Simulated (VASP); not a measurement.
# ZrB2 (P6/mmm) in VASP: notebook

Runs on ZrB2. Level: PBEsol. Tasks: single point.

Everything below comes from runs of VASP 6.6.1. Logs are shortened: lines on timing, memory, paths and dates and some standing lists are left out, and cuts for length are marked.

**1. The cell of the first run**

Symmetry: P6/mmm, No. 191, hexagonal system. Conventional cell: a = 3.260 Å, b = 3.260 Å, c = 3.021 Å, α = 90.00°, β = 90.00°, γ = 120.00°. Within 3.3 Å of Zr (site symmetry 6/mmm) lie 12 B at 2.41 Å and 8 Zr at 3.02 to 3.26 Å. Within 2.5 Å of B (site symmetry -6m2) lie 3 B at 1.88 Å and 6 Zr at 2.41 Å.

**2. Single point, PBEsol (9.27 Å³/atom)**

File INCAR:

```
PREC = Accurate
ENCUT = 520
EDIFF = 1E-6
ISMEAR = 0
SIGMA = 0.15
LREAL = F
LASPH = T
NELM = 60
ALGO = Normal
ISIF = 2
LWAVE = F
LCHARG = F
GGA = PS
NBANDS = 16
```

File KPOINTS:

```
regular mesh
0
Gamma
  18 18 12
```

File POSCAR:

```
ZrB2
1.0
    3.2601961967      0.0000000000      0.0000000000
   -1.6300980984      2.8234127276      0.0000000000
    0.0000000000      0.0000000000      3.0208977958
Zr B
1 2
Direct
    0.0000000000      0.0000000000      0.0000000000
    0.3333333333      0.6666666667      0.5000000000
    0.6666666667      0.3333333333      0.5000000000
```

Potentials or basis: VASP PAW PBE potentials, release 64 (Zr_sv, B).

Started as:

```bash
> cat potpaw_PBE.64/Zr_sv/POTCAR potpaw_PBE.64/B/POTCAR > POTCAR
> mpirun -np 1 vasp_std > vasp.out
```

OUTCAR:

```text
PREC = Accurate
   ENCUT = 520
   EDIFF = 1E-6
   ISMEAR = 0
   LREAL = F
   LASPH = T
   NELM = 60
   ISIF = 2
   GGA = PS

 ion  position               nearest neighbor table
   1  0.000  0.000  0.000-   2 2.41   3 2.41   2 2.41   3 2.41   2 2.41   2 2.41   3 2.41   3 2.41
                             3 2.41   3 2.41   2 2.41   2 2.41
   2  0.333  0.667  0.500-   3 1.88   3 1.88   3 1.88   1 2.41   1 2.41   1 2.41   1 2.41   1 2.41
                             1 2.41
   3  0.667  0.333  0.500-   2 1.88   2 1.88   2 1.88   1 2.41   1 2.41   1 2.41   1 2.41   1 2.41
                             1 2.41

  LATTYP: Found a hexagonal cell.
 ALAT       =     3.2601961967
 C/A-ratio  =     0.9266000000

  Lattice vectors:

 A1 = (   3.2601961967,   0.0000000000,   0.0000000000)
 A2 = (  -1.6300980984,   2.8234127276,   0.0000000000)
 A3 = (   0.0000000000,   0.0000000000,   3.0208977958)

Analysis of symmetry for initial positions (statically):
=====================================================================
 Subroutine PRICEL returns:
 Original cell was already a primitive cell.

 Routine SETGRP: Setting up the symmetry group for a
 hexagonal supercell.

 Subroutine GETGRP returns: Found 24 space group operations
 (whereof 24 operations were pure point group operations)
 out of a pool of 24 trial point group operations.

The static configuration has the point symmetry D_6h.

Analysis of symmetry for dynamics (positions and initial velocities):
=====================================================================
 Subroutine PRICEL returns:
 Original cell was already a primitive cell.

 Routine SETGRP: Setting up the symmetry group for a
 hexagonal supercell.

 Subroutine GETGRP returns: Found 24 space group operations
 (whereof 24 operations were pure point group operations)
 out of a pool of 24 trial point group operations.

The dynamic configuration has the point symmetry D_6h.

 Subroutine INISYM returns: Found 24 space group operations
 (whereof 24 operations are pure point group operations),
 and found     1 'primitive' translations

----------------------------------------------------------------------------------------

                                     Primitive cell

  volume of cell :      27.8070

  direct lattice vectors                    reciprocal lattice vectors
     3.260196197  0.000000000  0.000000000     0.306730006  0.177090652  0.000000000
    -1.630098098  2.823412728  0.000000000     0.000000000  0.354181303  0.000000000
[... 90 lines left out ...]
   NSW    =      0    number of steps for IOM
   IBRION =     -1    ionic relax: 0-MD 1-quasi-New 2-CG
   NFREE  =      0    steps in history (QN), initial steepest desc. (CG)
   ISIF   =      2    stress and relaxation
   ISYM   =      2    0-nonsym 1-usesym 2-fastsym
   POTIM  = 0.5000    time-step for ionic-motion
   TEBEG  =    0.0;   TEEND  =   0.0 temperature during run
   PSTRESS=    0.0 pullay stress
   NELECT =      18.0000    total number of electrons
   NUPDOWN=      -1.0000    fix difference up-down
   EMIN   =  10.00;   EMAX   =-10.00  energy-range for DOS
   EFERMI =   0.00;   METHOD = LEGACY
   ISMEAR =     0;   SIGMA  =   0.15  broadening in eV -4-tet -1-fermi 0-gaus
   EFERMI_NEDOS =   21; number of points for ismear=-14 and -15
   IALGO  =     38    algorithm
   IMIX   =      4    mixing-type and parameters
     AMIX     =   0.40;   BMIX     =  1.00
     AMIX_MAG =   1.60;   BMIX_MAG =  1.00
  volume/ion in A,a.u.               =       9.27        62.55
  Fermi-wavevector in a.u.,A,eV,Ry     =   1.416166  2.676166 27.286855  2.005527
  Thomas-Fermi vector in A             =   2.537529
   LORBIT       =      0    0 simple, 1 ext, 2 COOP (PROOUT), +10 PAW based schemes
   GGA     = PS    functional components
   LHFCALC =     F    Hartree Fock is set to
   AEXX    =    0.0000 exact exchange contribution
   IVDW    =     0    specifies the selected vdW correction
   LEPSILON=     F    determine dielectric tensor
   LRPA    =     F    only Hartree local field effects (RPA)
 non-spin polarized calculation
 Gauss-broadening in eV      SIGMA  =   0.15
  energy-cutoff  :      520.00
  volume of cell :       27.81
 maximum number of plane-waves:       768
   NGX = 13   NGY = 13   NGZ = 11

 number of electron      18.0000000 magnetization

 Free energy of the ion-electron system (eV)
  ---------------------------------------------------
  ext. energy  EPLUGINS =         0.00000000
  ---------------------------------------------------
  free energy    TOTEN  =       -25.53320992 eV

  energy without entropy =      -25.53076535  energy(sigma->0) =      -25.53198764

 E-fermi :  11.3790     XC(G=0): -13.0377

 val. band max:       11.3616842202   @ k =   0.3333   0.2222   0.0000
 cond. band min:      11.3801119087   @ k =   0.0000   0.0000   0.0833
 fundamental gap:      0.0184276885
 Fermi energy:        11.3790470670

 k-point     1 :       0.0000    0.0000    0.0000
  band No.  band energies     occupation
      1     -36.3795      2.00000
      2     -14.3110      2.00000
      3     -14.2559      2.00000
      4     -14.2559      2.00000
      5      -1.2407      2.00000
      6       7.4676      2.00000
[... 433 lines left out ...]
      3     -14.5336      2.00000
      4     -14.1708      2.00000
      5       2.0807      2.00000
      6       3.5551      2.00000
[... 8 lines left out ...]
     15      21.3442      0.00000
     16      22.2420      0.00000

 [... further k-points ...]

------------------------ aborting loop because EDIFF is reached ----------------------------------------

  FORCE on cell =-STRESS in cart. coord.  units (eV):
  Direction    XX          YY          ZZ          XY          YZ          ZX
  --------------------------------------------------------------------------------------
  -------------------------------------------------------------------------------------
  Total        0.6303843      0.6303843     12.0203610     -0.0000000     -0.0000000     -0.0000000
  in kB       36.3213359     36.3213359    692.5863931     -0.0000000     -0.0000000     -0.0000000
  external PRESSURE =     255.0763550 kB  Pullay stress =       0.0000000 kB

 VOLUME and BASIS-vectors are now :
 -----------------------------------------------------------------------------
  energy-cutoff  :      520.00
  volume of cell :       27.81
      direct lattice vectors                 reciprocal lattice vectors
     3.260196197  0.000000000  0.000000000     0.306730006  0.177090652  0.000000000
    -1.630098098  2.823412728  0.000000000     0.000000000  0.354181303  0.000000000
     0.000000000  0.000000000  3.020897796     0.000000000  0.000000000  0.331027419

 POSITION                                       TOTAL-FORCE (eV/Angst)
 -----------------------------------------------------------------------------------
      0.00000      0.00000      0.00000        -0.000000      0.000000      0.000000
     -0.00000      1.88228      1.51045        -0.000000      0.000000     -0.000000
      1.63010      0.94114      1.51045         0.000000      0.000000      0.000000
 -----------------------------------------------------------------------------------
    total drift:                               -0.000000      0.000000      0.000000

  FREE ENERGIE OF THE ION-ELECTRON SYSTEM (eV)
  ---------------------------------------------------
  free  energy   TOTEN  =       -25.5332099239 eV

  energy  without entropy=      -25.5307653512  energy(sigma->0) =      -25.53198764
```

Wall time 26 s (1 thread of Intel Xeon 6975P-C (Granite Rapids), shared host); peak memory 0.22 GiB.

What came out:

```yaml
Free_energy: -25.5332 eV
Pressure: 25.5 GPa
Band_gap_on_the_k_mesh: zero (bands 9 and 10 overlap by 1.90 eV)
```

Stress tensor (GPa, compression positive):
```
 3.63  0.00  0.00
 0.00  3.63  0.00
 0.00  0.00 69.26
```

Caveat: the stress differs along the axes, from 4 to 69 GPa; the PAW data sets were made with another functional, which shifts forces and pressure a little.

(Continued in part 2 of 2.)

The gap in the log of VASP goes by the Fermi energy; the results here count the filled bands.